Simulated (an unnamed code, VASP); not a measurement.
## Two plane-wave programs on Bi2Te2Se

```
Bi Te Se
1.0
     2.16097    1.24764   10.58557
    -2.16097    1.24764   10.58557
     0.00000   -2.49527   10.58557
Bi Te Se
2 2 1
Direct
  0.60940 0.60940 0.60940
  0.39060 0.39060 0.39060
  0.22229 0.22229 0.22229
  0.77771 0.77771 0.77771
  0.00000 0.00000 0.00000
```

Alike in both runs: functional LDA; k mesh 3 × 3 × 3; no spin polarisation.

The unnamed code relaxed the structure, and its values are those at the end. VASP's run is a single point on that final structure, the one shown.

|  | VASP | unnamed code |
| --- | --- | --- |
| version | VASP 6.6.1 | unnamed code |
| potentials or method | VASP PAW LDA potentials, release 64 (Bi_d, Te, Se) | scalar-relativistic, plane waves, PAW |
| plane-wave cutoff (eV) | 520 | 420 |
| occupations | gaussian, width 0.01 eV | fixed |
| valence electrons in the cell | 48 | 78 |

The unnamed code gave:

| Quantity | Value |
| --- | --- |
| gap on the k mesh at the Fermi level (eV) | 0.40 |
| least direct gap on the mesh (eV) | 0.40 |
| pressure (GPa) | -1.6 |
| rms of the force components (eV/Å) | 0.000 |

Problem. What did VASP give for the same quantities?

Solution. gap on the k mesh at the Fermi level (eV): 0.39; least direct gap on the mesh (eV): 0.39; pressure (GPa): -1.5; rms of the force components (eV/Å): 0.015.

LDA's correlation is that of Perdew and Zunger in VASP and of Perdew and Wang (1992) in the unnamed code. VASP's potentials hold 48 valence electrons a cell and the unnamed code's 78, so a difference there can come from the potentials and not from the codes. The unnamed code's warnings: stress scf threshold loose.

The k mesh is coarse, so the values compare programs but aren't converged. Neither program's run includes spin-orbit coupling.

Run times:

- unnamed code: 3 s of wall time on 8 threads of an Intel Xeon Platinum 8375C (Ice Lake), started by `dft run input.yaml --threads 8 --pin off --max-ram 32768MiB --backend cpu --events-out ev --progress --plain --runs-dir out`.

Each run was timed once on a host shared with other jobs, which can slow it. The unnamed code's time covers its whole relaxation, of 5 steps. The unnamed code was a development build.
